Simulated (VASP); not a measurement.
ReP: single point with LDA

The system is ReP.

```
CELL_PARAMETERS angstrom
3.74867 0.00000 0.00000
-1.87433 3.24644 0.00000
0.00000 0.00000 5.08019
ATOMIC_POSITIONS crystal
Re 0.00000 0.00000 0.00000
Re 0.00000 0.00000 0.50000
P 0.33333 0.66667 0.25000
P 0.66667 0.33333 0.75000
```

```json
{
  "Program": "VASP 6.6.1",
  "Task": "single point",
  "Functional": "LDA",
  "Potentials or basis": "VASP PAW LDA potentials, release 64 (Re, P)",
  "Cutoff": "520 eV",
  "k mesh": "10 × 10 × 8",
  "Occupations": "gaussian, width 0.05 eV",
  "Spin": "no spin polarisation"
}
```

```yaml
Pressure: -8.6 GPa
Band_gap_on_the_k_mesh: zero (bands 12 and 13 overlap by 1.03 eV)
```

Stress tensor (GPa, compression positive):
```
 -7.64   0.00   0.00
  0.00  -7.64   0.00
  0.00   0.00 -10.62
```

Levels at points of the mesh, in eV from the Fermi level:
| k point | band 9 | band 10 | band 11 | band 12 | band 13 | band 14 | band 15 | band 16 |
| --- | --- | --- | --- | --- | --- | --- | --- | --- |
| (0.00, 0.00, 0.00) | -1.84 | -1.84 | -0.54 | -0.54 | 0.98 | 1.74 | 1.74 | 2.80 |
| (0.50, 0.00, 0.00) | -2.91 | -1.61 | -1.02 | -0.09 | 0.23 | 1.16 | 1.63 | 2.60 |
| (0.00, 0.00, 0.50) | -1.85 | -1.85 | -1.85 | -1.85 | -0.52 | -0.52 | 4.09 | 4.09 |
| (0.50, 0.00, 0.50) | -1.74 | -1.74 | -0.48 | -0.48 | -0.36 | -0.36 | 2.24 | 2.24 |

Run time: 81 s on 1 thread of AMD EPYC 9755 128-Core Processor (shared host), peak memory 0.17 GiB.

Caveat: the cell stands under tension; spin-orbit coupling is left out, which moves the levels of the heavy elements.
